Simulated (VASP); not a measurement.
# HfO2 (Fm-3m) in VASP: a series of runs

Runs on HfO2. Level: PBE. Tasks: elastic constants.

Program: VASP 6.6.1. These are calculated values, not measurements. Logs are shortened: lines on timing, memory, paths and dates and some standing lists are left out, and cuts for length are marked.

### 1 The cell of the first run

Symmetry: Fm-3m, No. 225, cubic system. The conventional cell has a = 4.910 Å, b = 4.910 Å, c = 4.910 Å, α = 90.00°, β = 90.00°, γ = 90.00°. Within 2.8 Å of Hf (site symmetry m-3m) lie 8 O at 2.13 Å. Within 2.8 Å of O (site symmetry -43m) lie 4 Hf at 2.13 Å and 6 O at 2.46 Å.

### 2 Elastic constants, PBE

INCAR

```
SYSTEM = HfO2
PREC = Accurate
ENCUT = 600
EDIFF = 1E-8
ISMEAR = 0
SIGMA = 0.01
LREAL = .FALSE.
LASPH = .TRUE.
NELM = 100
ALGO = Normal
ISIF = 3
LWAVE = .FALSE.
LCHARG = .FALSE.
GGA = PE
IBRION = 6
NFREE = 2
POTIM = 0.015
NSW = 1
```

KPOINTS

```
Automatic mesh
0
G
  8 8 8
  0 0 0
```

POSCAR

```
HfO2
1.0
    0.0000000000      2.4550756302      2.4550756302
    2.4550756302      0.0000000000      2.4550756302
    2.4550756302      2.4550756302      0.0000000000
Hf O
1 2
Direct
    0.0000000000      0.0000000000      0.0000000000
    0.2500000000      0.2500000000      0.2500000000
    0.7500000000      0.7500000000      0.7500000000
```

Potentials or basis: VASP PAW PBE potentials, release 64 (Hf_pv, O).

Command:

```bash
> cat potpaw_PBE.64/Hf_pv/POTCAR potpaw_PBE.64/O/POTCAR > POTCAR
> mpirun -np 1 vasp_std > vasp.out
```

OUTCAR:

```text
SYSTEM = HfO2
   PREC = Accurate
   ENCUT = 600
   EDIFF = 1E-8
   ISMEAR = 0
   LREAL = .FALSE.
   LASPH = .TRUE.
   NELM = 100
   ISIF = 3
   GGA = PE
   IBRION = 6
   NFREE = 2
   POTIM = 0.015
   NSW = 1

 ion  position               nearest neighbor table
   1  0.000  0.000  0.000-   2 2.13   3 2.13   3 2.13   3 2.13   3 2.13   2 2.13   2 2.13   2 2.13

   2  0.250  0.250  0.250-   1 2.13   1 2.13   1 2.13   1 2.13
   3  0.750  0.750  0.750-   1 2.13   1 2.13   1 2.13   1 2.13

  LATTYP: Found a face centered cubic cell.
 ALAT       =     4.9101512604

  Lattice vectors:

 A1 = (   0.0000000000,   2.4550756302,   2.4550756302)
 A2 = (   2.4550756302,   0.0000000000,   2.4550756302)
 A3 = (   2.4550756302,   2.4550756302,   0.0000000000)

Analysis of symmetry for initial positions (statically):
=====================================================================
 Subroutine PRICEL returns:
 Original cell was already a primitive cell.

 Routine SETGRP: Setting up the symmetry group for a
 face centered cubic supercell.

 Subroutine GETGRP returns: Found 48 space group operations
 (whereof 48 operations were pure point group operations)
 out of a pool of 48 trial point group operations.

The static configuration has the point symmetry O_h .

Analysis of symmetry for dynamics (positions and initial velocities):
=====================================================================
 Subroutine PRICEL returns:
 Original cell was already a primitive cell.

 Routine SETGRP: Setting up the symmetry group for a
 face centered cubic supercell.

 Subroutine GETGRP returns: Found 48 space group operations
 (whereof 48 operations were pure point group operations)
 out of a pool of 48 trial point group operations.

The dynamic configuration has the point symmetry O_h .

 Subroutine INISYM returns: Found 48 space group operations
[... 778 lines left out ...]
     11       3.8059      2.00000
     12      10.0682      0.00000
     13      10.5905      0.00000
     14      13.0534      0.00000
     15      14.0995      0.00000

 [... further k-points ...]

------------------------ aborting loop because EDIFF is reached ----------------------------------------

  FORCE on cell =-STRESS in cart. coord.  units (eV):
  Direction    XX          YY          ZZ          XY          YZ          ZX
  --------------------------------------------------------------------------------------
  -------------------------------------------------------------------------------------
  Total        5.5497781      5.5457847      5.5457847      0.0000000      0.1930331      0.0000000
  in kB      300.4426459    300.2264608    300.2264608      0.0000000     10.4500370      0.0000000
  external PRESSURE =     300.2985225 kB  Pullay stress =       0.0000000 kB
[... 18 lines left out ...]
  FREE ENERGIE OF THE ION-ELECTRON SYSTEM (eV)
  ---------------------------------------------------
  free  energy   TOTEN  =       -29.9849064832 eV

  energy  without entropy=      -29.9849064832  energy(sigma->0) =      -29.98490648

 INTERNAL STRAIN TENSORS FROM STRAINED CELLS
 ============================================

 INTERNAL STRAIN TENSOR FOR ION    1 for displacements in x,y,z  (eV/Angst):
          X           Y           Z          XY          YZ          ZX
  --------------------------------------------------------------------------------
  x     0.00000    -0.00000     0.00000     0.00000     0.00000     0.00000
  y     0.00000     0.00000    -0.00000    -0.00000     0.00000    -0.00000
  z    -0.00000     0.00000     0.00000     0.00000     0.00000     0.00000

 INTERNAL STRAIN TENSORS FROM DISPLACED ATOMS
 ============================================

 INTERNAL STRAIN TENSOR FOR ION    1 for displacements in x,y,z  (eV/Angst):
          X           Y           Z          XY          YZ          ZX
  --------------------------------------------------------------------------------
  x     0.00000     0.00000     0.00000     0.00000     0.00000     0.00000
  y     0.00000     0.00000     0.00000     0.00000     0.00000     0.00000
  z     0.00000     0.00000     0.00000     0.00000     0.00000     0.00000

 INTERNAL STRAIN TENSOR FOR ION    3 for displacements in x,y,z  (eV/Angst):
          X           Y           Z          XY          YZ          ZX
  --------------------------------------------------------------------------------
  x    -0.00000     0.00000     0.00000     0.00000    12.86627     0.00000
  y     0.00000    -0.00000     0.00000     0.00000     0.00000    12.86627
  z     0.00000     0.00000    -0.00000    12.86627     0.00000     0.00000

 Eigenvectors and eigenvalues of the dynamical matrix
 ----------------------------------------------------

   1 f  =   19.834693 THz   124.625053 2PiTHz  661.614150 cm-1    82.029663 meV
             X         Y         Z           dx          dy          dz
      0.000000  0.000000  0.000000     0.000000    0.000000   -0.000000
      1.227538  1.227538  1.227538    -0.707047   -0.009229    0.000000
      3.682613  3.682613  3.682613     0.707047    0.009229    0.000000
[... 43 lines left out ...]
   9 f/i=    0.000652 THz     0.004096 2PiTHz    0.021743 cm-1     0.002696 meV
             X         Y         Z           dx          dy          dz
      0.000000  0.000000  0.000000     0.018249    0.083567    0.916900
      1.227538  1.227538  1.227538     0.005463    0.025015    0.274469
      3.682613  3.682613  3.682613     0.005463    0.025015    0.274469

--------------------------------------------------------------------------------------------------------

 ELASTIC MODULI CONTR FROM IONIC RELAXATION (kBar)
 Direction    XX          YY          ZZ          XY          YZ          ZX
 --------------------------------------------------------------------------------
 XX          -0.0000      0.0000      0.0000     -0.0000      0.0000     -0.0000
 YY           0.0000     -0.0000      0.0000     -0.0000     -0.0000      0.0000
 ZZ           0.0000      0.0000     -0.0000      0.0000     -0.0000     -0.0000
 XY          -0.0000     -0.0000      0.0000   -695.9084      0.0000     -0.0000
 YZ           0.0000     -0.0000     -0.0000     -0.0000   -695.9084     -0.0000
 ZX          -0.0000      0.0000     -0.0000     -0.0000     -0.0000   -695.9084
 --------------------------------------------------------------------------------

 TOTAL ELASTIC MODULI (kBar)
 Direction    XX          YY          ZZ          XY          YZ          ZX
 --------------------------------------------------------------------------------
 XX        6958.4576   1670.5478   1670.5478     -0.0000     -0.0000      0.0000
 YY        1670.5478   6958.4576   1670.5478      0.0000     -0.0000      0.0000
 ZZ        1670.5478   1670.5478   6958.4576      0.0000     -0.0000     -0.0000
 XY          -0.0000      0.0000      0.0000    863.7712      0.0000     -0.0000
 YZ          -0.0000     -0.0000     -0.0000     -0.0000    863.7712     -0.0000
 ZX           0.0000      0.0000     -0.0000     -0.0000     -0.0000    863.7712
 --------------------------------------------------------------------------------
```

OSZICAR:

```text
N       E                     dE             d eps       ncg     rms          rms(c)
DAV:   1     0.112712490504E+03    0.11271E+03   -0.14227E+04   870   0.165E+03
[... 206 lines left out ...]
DAV:   2    -0.299856947023E+02   -0.10342E-02   -0.30532E-02  4033   0.147E+00    0.853E-01
DAV:   3    -0.299849135112E+02    0.78119E-03   -0.17172E-03  3319   0.419E-01    0.341E-01
DAV:   4    -0.299849082679E+02    0.52433E-05   -0.48345E-04  3956   0.195E-01    0.623E-02
DAV:   5    -0.299849075341E+02    0.73376E-06   -0.25864E-05  3137   0.452E-02    0.203E-02
DAV:   6    -0.299849064893E+02    0.10448E-05   -0.41266E-06  3851   0.201E-02    0.944E-03
DAV:   7    -0.299849064792E+02    0.10067E-07   -0.78270E-07  3165   0.806E-03    0.196E-03
DAV:   8    -0.299849064832E+02   -0.39813E-08   -0.28253E-08  3697   0.173E-03
  17 F= -.29984906E+02 E0= -.29984906E+02  d E =-.484465E-23
```

Wall time 13 min (1 thread of Intel Xeon 8259CL, shared host); peak memory 0.28 GiB.

Results:

| Property | Result |
| --- | --- |
| Elastic constants C11, C12, C44 | 726, 197, 86 GPa |
| Voigt bulk modulus | 373 GPa |
| Highest phonon frequency at Γ, LO-TO splitting left out | 662 cm⁻¹ |

Phonon frequencies in cm⁻¹ (negative: imaginary):
```tsv
q point	frequencies
(0.000, 0.000, 0.000)	0 0 0 324 324 324 662 662 662
```

Elastic tensor in Voigt notation (GPa, in the Cartesian axes of the cell as first typed):
```
726 197 197   0   0   0
197 726 197   0   0   0
197 197 726   0   0   0
  0   0   0  86   0   0
  0   0   0   0  86   0
  0   0   0   0   0  86
```

Clamped-ion elastic tensor (GPa):
```
726 197 197   0   0   0
197 726 197   0   0   0
197 197 726   0   0   0
  0   0   0 156   0   0
  0   0   0   0 156   0
  0   0   0   0   0 156
```

Pressure term: the cell is under a pressure of 30.0 GPa, the mean of the first three numbers on the first "in kB" line of OUTCAR. That line isn't among those quoted here. By the convention of its IBRION = 6 tables, VASP leaves the pressure out of the nine constants of the upper-left block (C11, C12, …, C33). The slopes of stress against strain, which give the moduli and decide stability, include it. So 30.0 GPa was added to those nine, and the others, such as C44, are unchanged. That makes C11 726 GPa in place of 696, and the Voigt bulk modulus 373 GPa in place of 343. The table in the OUTCAR excerpt is as VASP printed it.

Caveat: the cell is under stress, which shifts elastic constants; spin-orbit coupling is left out, which moves the levels of the heavy elements.

### 3 Elastic constants, PBE

This run uses another cell than the first one, of 10.35 Å³/atom.

INCAR

```
  ALGO = Normal
  EDIFF = 1E-8
  ENCUT = 600
  GGA = PE
  IBRION = 6
  ISIF = 3
  ISMEAR = 0
  LASPH = True
  LCHARG = True
  LREAL = False
  LWAVE = False
  NELM = 80
  NFREE = 2
  NSW = 1
  POTIM = 0.015
  PREC = Accurate
  SIGMA = 0.01
```

KPOINTS

```
k-points
0
Gamma
  8 8 8
```

POSCAR

```
HfO2
1.0
    0.0000000000      2.4950109967      2.4950109967
    2.4950109967      0.0000000000      2.4950109967
    2.4950109967      2.4950109967      0.0000000000
Hf O
1 2
Direct
    0.0000000000      0.0000000000      0.0000000000
    0.2500000000      0.2500000000      0.2500000000
    0.7500000000      0.7500000000      0.7500000000
```

Potentials or basis: VASP PAW PBE potentials, release 64 (Hf_pv, O).

Command:

```bash
> cat potpaw_PBE.64/Hf_pv/POTCAR potpaw_PBE.64/O/POTCAR > POTCAR
> mpirun -np 1 vasp_std > vasp.out
```

It took 17 min on 1 thread of Intel Xeon 8259CL, shared host; peak memory 0.3 GiB.

Results (log left out):

```
Elastic constants C11, C12, C44                         : 640, 142, 78 GPa
Voigt bulk modulus                                      : 308 GPa
Highest phonon frequency at Γ, LO-TO splitting left out : 616 cm⁻¹
```

Phonon frequencies in cm⁻¹ (negative: imaginary):
```csv
q point,frequencies
"(0.000, 0.000, 0.000)",0 0 0 276 276 276 616 616 616
```

Elastic tensor in Voigt notation (GPa, in the Cartesian axes of the cell as first typed):
```
640 142 142   0   0   0
142 640 142   0   0   0
142 142 640   0   0   0
  0   0   0  78   0   0
  0   0   0   0  78   0
  0   0   0   0   0  78
```

Clamped-ion elastic tensor (GPa):
```
640 142 142   0   0   0
142 640 142   0   0   0
142 142 640   0   0   0
  0   0   0 121   0   0
  0   0   0   0 121   0
  0   0   0   0   0 121
```

Pressure term: here the cell is under a pressure of 13.5 GPa, so 13.5 GPa was added to the nine constants of the upper-left block (C11, C12, …, C33). That makes C11 640 GPa in place of 626, and the Voigt bulk modulus 308 GPa in place of 294.

Caveat: the cell is under stress, which shifts elastic constants; spin-orbit coupling is left out, which moves the levels of the heavy elements.

(Part 1 of 2 ends here.)
